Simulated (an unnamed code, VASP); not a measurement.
One calculation of AgI, two programs

```
Ag I
1.0
     0.00000    3.28957    3.28957
     3.28957    0.00000    3.28957
     3.28957    3.28957    0.00000
Ag I
1 1
Direct
  0.00000 0.00000 0.00000
  0.75000 0.75000 0.75000
```

Alike in both runs: task single point; functional PBEsol; k mesh 6 × 6 × 6; occupations gaussian, width 0.05 eV; non-collinear spin, spin-orbit coupling.

|  | VASP | unnamed code |
| --- | --- | --- |
| version | VASP 6.6.1 | unnamed code |
| potentials or method | VASP PAW PBE potentials, release 64 (Ag, I) | plane waves, PAW |
| plane-wave cutoff (eV) | 500 | 420 |
| valence electrons in the cell | 18 | 36 |

```csv
,VASP,unnamed code,unnamed code less VASP
pressure (GPa),-1.7,-1.7,+0.02
```

VASP's potentials were made for PBE, not for PBEsol. With one functional, cell and mesh, what is left measures potentials, basis and numerics. VASP's potentials hold 18 valence electrons a cell and the unnamed code's 36, so a difference there can come from the potentials and not from the codes.

How long it took:

- unnamed code: 22 s of wall time on 4 threads of an Intel Xeon 6975P-C (Granite Rapids), started by `dft run input.yaml --threads 4 --pin off --max-ram 9216MiB --backend cpu --events-out ev --progress --plain --runs-dir out`.

Each run was timed once on a host shared with other jobs, which can slow it. A run may also have computed things that aren't shown. The unnamed code was a development build. These times show the scale of the cost.
